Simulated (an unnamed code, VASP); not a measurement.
Two plane-wave programs on TlPd3

Contents of INCAR:

```
PREC     = Accurate       # precision mode
ENCUT    = 470            # plane-wave cutoff, eV
EDIFF    = 1E-8           # SCF threshold, eV
ISMEAR   = -1             # smearing method
SIGMA    = 0.15           # smearing width, eV
LREAL    = False          # projectors in reciprocal space
LASPH    = True           # aspherical terms in the spheres
NELM     = 120            # most SCF steps
ALGO     = Normal         # electronic algorithm
ISIF     = 2              # what is computed and relaxed
LWAVE    = False          # write WAVECAR
LCHARG   = False          # write CHGCAR
LEFG     = True         
NBANDS   = 42             # bands
GGA_COMPAT= False
```

File KPOINTS:

```
regular mesh
0
Gamma
  14 14 14
```

The input POSCAR:

```
TlPd3
1.0
   -2.0383915725      2.0383915725      3.7654666702
    2.0383915725     -2.0383915725      3.7654666702
    2.0383915725      2.0383915725     -3.7654666702
Tl Pd
1 3
Direct
    0.0000000000      0.0000000000      0.0000000000
    0.7500000000      0.2500000000      0.5000000000
    0.2500000000      0.7500000000      0.5000000000
    0.5000000000      0.5000000000      0.0000000000
```

Input for the unnamed code:

```yaml
crystal:
  lattice:
    - [-2.0383915725, 2.0383915725, 3.7654666702]
    - [2.0383915725, -2.0383915725, 3.7654666702]
    - [2.0383915725, 2.0383915725, -3.7654666702]
  atoms:
    - { symbol: Tl, position: [0.0, 0.0, 0.0] }
    - { symbol: Pd, position: [0.75, 0.25, 0.5] }
    - { symbol: Pd, position: [0.25, 0.75, 0.5] }
    - { symbol: Pd, position: [0.5, 0.5, 0.0] }
basis:
  ecutwfc: 420
kpoints:
  mp_grid: { grid: [14, 14, 14] }
hamiltonian:
  xc: lda
scf:
  occupations: { method: fermi_dirac, width: 0.15 }
output:
  forces: true
  stress: true
  eigenvalues: true
  efg: {}
checkpoint:
  read: start.run
  write: ck
  compress: false
  write_wavefunctions: false
  write_every: 100000
```

Alike in both runs: task electric field gradients; functional LDA; k mesh 14 × 14 × 14; occupations fermi-dirac, width 0.15 eV; no spin polarisation.

|  | VASP | unnamed code |
| --- | --- | --- |
| version | VASP 6.6.1 | unnamed code |
| potentials or method | VASP PAW LDA potentials, release 64 (Tl_d, Pd_sv_GW) | scalar-relativistic, plane waves, PAW |
| plane-wave cutoff (eV) | 470 | 420 |
| valence electrons in the cell | 67 | 67 |

```csv
,VASP,unnamed code,unnamed code less VASP
gap on the k mesh at the Fermi level (eV),none,none,-
size of Vzz on the site where it differs most (V/Å²),37.9,34.7,-3.15
```

LDA's correlation is that of Perdew and Zunger in VASP and of Perdew and Wang (1992) in the unnamed code. A gap of «none» marks a metal or a gap that the smearing closes.

Spin-orbit coupling is off throughout.

How long it took:

- unnamed code: 31 s of wall time on 1 thread of an Arm Neoverse V1, started by `dft run input.yaml --threads 1 --pin off --max-ram 3072MiB --backend cpu --events-out ev --progress --plain --runs-dir out`.

Each run was timed once on a host shared with other jobs, which can slow it. A run may also have computed things that aren't shown. The unnamed code was a development build. These times show the scale of the cost.
